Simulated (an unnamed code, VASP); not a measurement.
GaSb: VASP beside the unnamed code

```
Ga Sb
1.0
     0.00000    3.05900    3.05900
     3.05900    0.00000    3.05900
     3.05900    3.05900    0.00000
Ga Sb
1 1
Cartesian
  0.0322 0.0237 0.0118
  1.4577 1.5504 1.5019
```

Alike in both runs: task single point; functional PBE; k mesh 4 × 4 × 4; no spin polarisation.

```csv
,VASP,unnamed code
version,VASP 6.6.1,unnamed code
potentials or method,"VASP PAW PBE potentials, release 64 (Ga_d, Sb), cutoff 520 eV","plane waves, PAW"
occupations,"methfessel-paxton of order 1, width 0.02 eV","cold, width 0.02 eV"
valence electrons in the cell,18,28
```

```tsv
	VASP	unnamed code	unnamed code less VASP
pressure (GPa)	3.4	3.3	-0.10
traceless stress, the component that is largest in VASP (GPa)	2.31	2.28	-0.028
rms of the force components (eV/Å)	0.504	0.499	-0.0056
```

Atom by atom the forces differ by 0.006 eV/Å (rms over components). VASP's potentials hold 18 valence electrons a cell and the unnamed code's 28, so a difference there can come from the potentials and not from the codes. The unnamed code's warnings: stress scf threshold loose.

The k mesh is coarse, so the values compare programs but aren't converged. Spin-orbit coupling is off throughout.
